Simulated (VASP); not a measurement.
# SnGe5Se6 (Pmmm) in VASP: notebook, part 2 of 2

VASP 6.6.1. Earlier steps stand in the parts before.

## 3. Single point, PBE

This run uses another cell than the first one, of 24.50 Å³/atom.

The input, INCAR:

```
SYSTEM = SnGe5Se6
ALGO = Normal ; EDIFF = 1E-7
ENCUT = 520 ; GGA = PE
ISIF = 2 ; ISMEAR = 0
LASPH = .TRUE. ; LCHARG = .TRUE.
LELF = .TRUE. ; LREAL = .FALSE.
LVHAR = .TRUE. ; LWAVE = .FALSE.
NBANDS = 72 ; NELM = 80
PREC = Accurate ; SIGMA = 0.1
```

The input, KPOINTS:

```
k-points
0
G
  4 4 2
  0 0 0
```

The input, POSCAR:

```
SnGe5Se6
1.0
    4.1075782900      0.0000000000      0.0000000000
    0.0000000000      5.8089929300      0.0000000000
    0.0000000000      0.0000000000     12.3227348800
Sn Ge Se
1 5 6
Direct
    0.0000000000      0.0000000000      0.0000000000
    0.0000000000      0.0000000000      0.6666666700
    0.5000000000      0.5000000000      0.8333333300
    0.5000000000      0.5000000000      0.1666666700
    0.0000000000      0.0000000000      0.3333333300
    0.5000000000      0.5000000000      0.5000000000
    0.0000000000      0.5000000000      0.0000000000
    0.5000000000      0.0000000000      0.1666666700
    0.0000000000      0.5000000000      0.3333333300
    0.5000000000      0.0000000000      0.5000000000
    0.0000000000      0.5000000000      0.6666666700
    0.5000000000      0.0000000000      0.8333333300
```

Potentials or basis: VASP PAW PBE potentials, release 64 (Sn_d, Ge_d, Se).

Started as:

```console
$ cat potpaw_PBE.64/Sn_d/POTCAR potpaw_PBE.64/Ge_d/POTCAR potpaw_PBE.64/Se/POTCAR > POTCAR
$ mpirun -np 1 vasp_std > vasp.out
```

OUTCAR:

```text
SYSTEM = SnGe5Se6
   EDIFF = 1E-7
   ENCUT = 520
   GGA = PE
   ISIF = 2
   ISMEAR = 0
   LASPH = .TRUE.
   LREAL = .FALSE.
   NELM = 80
   PREC = Accurate

 ion  position               nearest neighbor table
   1  0.000  0.000  0.000-   7 2.90   7 2.90  12 2.90   8 2.90   8 2.90  12 2.90
   2  0.000  0.000  0.667-
   3  0.500  0.500  0.833-
   4  0.500  0.500  0.167-
   5  0.000  0.000  0.333-
   6  0.500  0.500  0.500-
   7  0.000  0.500  0.000-   1 2.90   1 2.90
   8  0.500  0.000  0.167-   1 2.90   1 2.90
   9  0.000  0.500  0.333-
  10  0.500  0.000  0.500-
  11  0.000  0.500  0.667-
  12  0.500  0.000  0.833-   1 2.90   1 2.90

  LATTYP: Found a simple orthorhombic cell.
 ALAT       =     4.1075782900
 B/A-ratio  =     1.4142135633
 C/A-ratio  =     3.0000000024

  Lattice vectors:

 A1 = (   4.1075782900,   0.0000000000,   0.0000000000)
 A2 = (   0.0000000000,   5.8089929300,   0.0000000000)
 A3 = (   0.0000000000,   0.0000000000,  12.3227348800)

Analysis of symmetry for initial positions (statically):
=====================================================================
 Subroutine PRICEL returns:
 Original cell was already a primitive cell.

 Routine SETGRP: Setting up the symmetry group for a
 simple orthorhombic supercell.

 Subroutine GETGRP returns: Found  8 space group operations
 (whereof  8 operations were pure point group operations)
 out of a pool of  8 trial point group operations.

The static configuration has the point symmetry D_2h.

Analysis of symmetry for dynamics (positions and initial velocities):
=====================================================================
 Subroutine PRICEL returns:
 Original cell was already a primitive cell.

[... 146 lines left out ...]
   LHFCALC =     F    Hartree Fock is set to
   AEXX    =    0.0000 exact exchange contribution
   IVDW    =     0    specifies the selected vdW correction
   LEPSILON=     F    determine dielectric tensor
   LRPA    =     F    only Hartree local field effects (RPA)
 non-spin polarized calculation
 Gauss-broadening in eV      SIGMA  =   0.10
  energy-cutoff  :      520.00
  volume of cell :      294.03
 maximum number of plane-waves:      7975
 NGX is ok and might be reduce to    32

 number of electron     120.0000053 magnetization

 Free energy of the ion-electron system (eV)
  ---------------------------------------------------
  ext. energy  EPLUGINS =         0.00000000
  ---------------------------------------------------
  free energy    TOTEN  =       -50.16792542 eV

  energy without entropy =      -50.16080689  energy(sigma->0) =      -50.16436615

 E-fermi :   4.6604     XC(G=0):  -9.7542

 val. band max:        4.6564937961   @ k =   0.0000   0.5000   0.5000
 cond. band min:       4.6610628263   @ k =   0.5000   0.5000   0.0000
 fundamental gap:      0.0045690302
 Fermi energy:         4.6604087276

 k-point     1 :       0.0000    0.0000    0.0000
  band No.  band energies     occupation
      1     -20.5504      2.00000
      2     -20.5499      2.00000
      3     -20.5470      2.00000
      4     -20.5466      2.00000
      5     -20.5449      2.00000
      6     -20.5448      2.00000
[... 1339 lines left out ...]
     71       7.2349      0.00000
     72       7.2512      0.00000

------------------------ aborting loop because EDIFF is reached ----------------------------------------

  FORCE on cell =-STRESS in cart. coord.  units (eV):
  Direction    XX          YY          ZZ          XY          YZ          ZX
  --------------------------------------------------------------------------------------
  -------------------------------------------------------------------------------------
  Total       -3.7857445     -3.5287249     -3.9170027     -0.0000000      0.0000000      0.0000000
  in kB      -20.6285206    -19.2280206    -21.3437463     -0.0000000      0.0000000      0.0000000
  external PRESSURE =     -20.4000958 kB  Pullay stress =       0.0000000 kB

 VOLUME and BASIS-vectors are now :
 -----------------------------------------------------------------------------
  energy-cutoff  :      520.00
  volume of cell :      294.03
      direct lattice vectors                 reciprocal lattice vectors
     4.107578290  0.000000000  0.000000000     0.243452450  0.000000000  0.000000000
     0.000000000  5.808992930  0.000000000     0.000000000  0.172146878  0.000000000
     0.000000000  0.000000000 12.322734880     0.000000000  0.000000000  0.081150817

 POSITION                                       TOTAL-FORCE (eV/Angst)
 -----------------------------------------------------------------------------------
      0.00000      0.00000      0.00000        -0.000000     -0.000000      0.000000
      0.00000      0.00000      8.21516        -0.000000     -0.000000     -0.068358
      2.05379      2.90450     10.26895        -0.000000     -0.000000     -0.152093
      2.05379      2.90450      2.05379        -0.000000     -0.000000      0.152093
      0.00000      0.00000      4.10758        -0.000000     -0.000000      0.068358
      2.05379      2.90450      6.16137        -0.000000     -0.000000      0.000000
      0.00000      2.90450      0.00000        -0.000000     -0.000000      0.000000
      2.05379      0.00000      2.05379         0.000000     -0.000000      0.567068
      0.00000      2.90450      4.10758        -0.000000      0.000000     -0.036739
      2.05379      0.00000      6.16137        -0.000000     -0.000000      0.000000
      0.00000      2.90450      8.21516        -0.000000     -0.000000      0.036739
      2.05379      0.00000     10.26895        -0.000000     -0.000000     -0.567068
 -----------------------------------------------------------------------------------
    total drift:                                0.000000      0.000000      0.000000

  FREE ENERGIE OF THE ION-ELECTRON SYSTEM (eV)
  ---------------------------------------------------
  free  energy   TOTEN  =       -50.1679254225 eV

  energy  without entropy=      -50.1608068865  energy(sigma->0) =      -50.16436615
```

OSZICAR:

```text
N       E                     dE             d eps       ncg     rms          rms(c)
DAV:   1     0.158033200454E+04    0.15803E+04   -0.51929E+04  3424   0.329E+03
DAV:   2     0.311301984866E+03   -0.12690E+04   -0.12163E+04  2592   0.108E+03
DAV:   3    -0.150510555814E+02   -0.32635E+03   -0.31545E+03  2864   0.262E+02
DAV:   4    -0.495078046755E+02   -0.34457E+02   -0.33625E+02  3096   0.900E+01
DAV:   5    -0.509231696868E+02   -0.14154E+01   -0.14059E+01  3048   0.189E+01    0.711E+00
DAV:   6    -0.501431369390E+02    0.78003E+00   -0.22841E+00  3568   0.578E+00    0.420E+00
DAV:   7    -0.501656651568E+02   -0.22528E-01   -0.66785E-01  3344   0.217E+00    0.151E+00
DAV:   8    -0.501683111991E+02   -0.26460E-02   -0.10150E-01  3208   0.171E+00    0.276E-01
DAV:   9    -0.501676736658E+02    0.63753E-03   -0.14979E-02  3256   0.679E-01    0.115E-01
DAV:  10    -0.501678423177E+02   -0.16865E-03   -0.12966E-03  3152   0.234E-01    0.468E-02
DAV:  11    -0.501679247251E+02   -0.82407E-04   -0.22599E-04  3360   0.116E-01    0.140E-02
DAV:  12    -0.501679262465E+02   -0.15214E-05   -0.34631E-05  3360   0.503E-02    0.590E-03
DAV:  13    -0.501679263458E+02   -0.99277E-07   -0.51407E-06  3048   0.247E-02    0.292E-03
DAV:  14    -0.501679257981E+02    0.54776E-06   -0.93452E-07  3192   0.151E-02    0.162E-03
DAV:  15    -0.501679254565E+02    0.34160E-06   -0.49418E-07  2488   0.445E-03    0.384E-04
DAV:  16    -0.501679254225E+02    0.33997E-07   -0.63718E-08  1712   0.204E-03
   1 F= -.50167925E+02 E0= -.50164366E+02  d E =-.711854E-02
```

stdout:

```text
POSCAR found type information on POSCAR SnGeSe
 POSCAR found :  3 types and      12 ions
 scaLAPACK will be used
 LDA part: xc-table for (Slater+PW92), standard interpolation
 POSCAR, INCAR and KPOINTS ok, starting setup
 FFT: planning ... GRIDC
 FFT: planning ... GRID_SOFT
 FFT: planning ... GRID
 WAVECAR not read
 entering main loop
```

It took 7.9 min on 1 thread of Intel Xeon 8481C, shared host; peak memory 0.57 GiB.

Results:

* Free energy: -50.1679 eV
* Pressure: -2.0 GPa
* Largest force: 0.567 eV/Å
* Band gap on the k mesh: zero (filled and empty bands touch)

Forces in eV/Å, atoms in the order of the input:
```
Sn   0.000  0.000  0.000
Ge   0.000  0.000 -0.068
Ge   0.000  0.000 -0.152
Ge   0.000  0.000  0.152
Ge   0.000  0.000  0.068
Ge   0.000  0.000  0.000
Se   0.000  0.000  0.000
Se   0.000  0.000  0.567
Se   0.000  0.000 -0.037
Se   0.000  0.000  0.000
Se   0.000  0.000  0.037
Se   0.000  0.000 -0.567
```

Caveat: the k points lie up to 0.38 Å⁻¹ apart; spin-orbit coupling is left out, which moves the levels of the heavy elements.

The gap in the log of VASP goes by the Fermi energy; the results here count the filled bands.